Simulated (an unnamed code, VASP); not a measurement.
## RbMg3Zn: VASP beside the unnamed code

Contents of INCAR:

```
PREC = Accurate
ENCUT = 600
EDIFF = 1E-6
ISMEAR = 0
SIGMA = 0.1
LREAL = False
LASPH = True
NELM = 100
ALGO = Normal
ISIF = 3
LWAVE = False
LCHARG = False
GGA = PE
IBRION = 2
NSW = 90
EDIFFG = -0.04
```

The input KPOINTS:

```
regular mesh
0
Gamma
  4 4 4
```

Contents of POSCAR:

```
RbMg3Zn
1.0
    4.6580531600      0.0000000000      0.0000000000
    0.0000000000      4.6580531600      0.0000000000
    0.0000000000      0.0000000000      4.6580531600
Rb Mg Zn
1 3 1
Direct
    0.5000000000      0.5000000000      0.5000000000
    0.0000000000      0.5000000000      0.0000000000
    0.0000000000      0.0000000000      0.5000000000
    0.5000000000      0.0000000000      0.0000000000
    0.0000000000      0.0000000000      0.0000000000
```

Input for the unnamed code:

```yaml
crystal:
  lattice:
    - [4.65805316, 0.0, 0.0]
    - [0.0, 4.65805316, 0.0]
    - [0.0, 0.0, 4.65805316]
  atoms:
    - { symbol: Rb, position: [0.5, 0.5, 0.5] }
    - { symbol: Mg, position: [0.0, 0.5, 0.0] }
    - { symbol: Mg, position: [0.0, 0.0, 0.5] }
    - { symbol: Mg, position: [0.5, 0.0, 0.0] }
    - { symbol: Zn, position: [0.0, 0.0, 0.0] }
basis:
  ecutwfc: 420
kpoints:
  mp_grid: { grid: [4, 4, 4] }
hamiltonian:
  xc: pbe
scf:
  occupations: { method: gaussian, width: 0.1 }
  lower_state_search: "off"
output:
  forces: true
  stress: true
  eigenvalues: true
relax:
  adjacent_minimum: "off"
  f_tol: 0.04
  max_steps: 70
  cell: { stress_tol: 0.4 }
```

Change from the starting cell: species swapped into the KPdF3 type (Pm-3m, No. 221).

Alike in both runs: task relaxation of cell and atoms; functional PBE; k mesh 4 × 4 × 4; occupations gaussian, width 0.1 eV; no spin polarisation.

```csv
,VASP,unnamed code
version,VASP 6.6.1,unnamed code
potentials or method,"VASP PAW PBE potentials, release 64 (Rb_sv, Mg, Zn), cutoff 600 eV","scalar-relativistic, plane waves, PAW"
valence electrons in the cell,27,51
```

```tsv
	VASP	unnamed code	unnamed code less VASP
gap on the k mesh at the Fermi level, each at its own relaxed structure (eV)	none	none	-
relaxed volume (Å³/atom)	30.04	29.84	-0.195
relaxed cell length with the largest relative difference (Å)	5.316	5.304	-0.0116
```

A gap of «none» marks a metal or a gap that the smearing closes. VASP's potentials hold 27 valence electrons a cell and the unnamed code's 51, so a difference there can come from the potentials and not from the codes.

Noted on VASP's run: the volume moved by over 15 %.

Run times:

- unnamed code: 19 s of wall time on 1 thread of an Arm Neoverse V2, started by `dft run input.yaml --threads 1 --pin off --max-ram 2048MiB --backend cpu --events-out ev --progress --plain --runs-dir out`.

Each run was timed once on a host shared with other jobs, which can slow it. The unnamed code's time covers its whole relaxation, of 8 steps. The unnamed code was a development build.
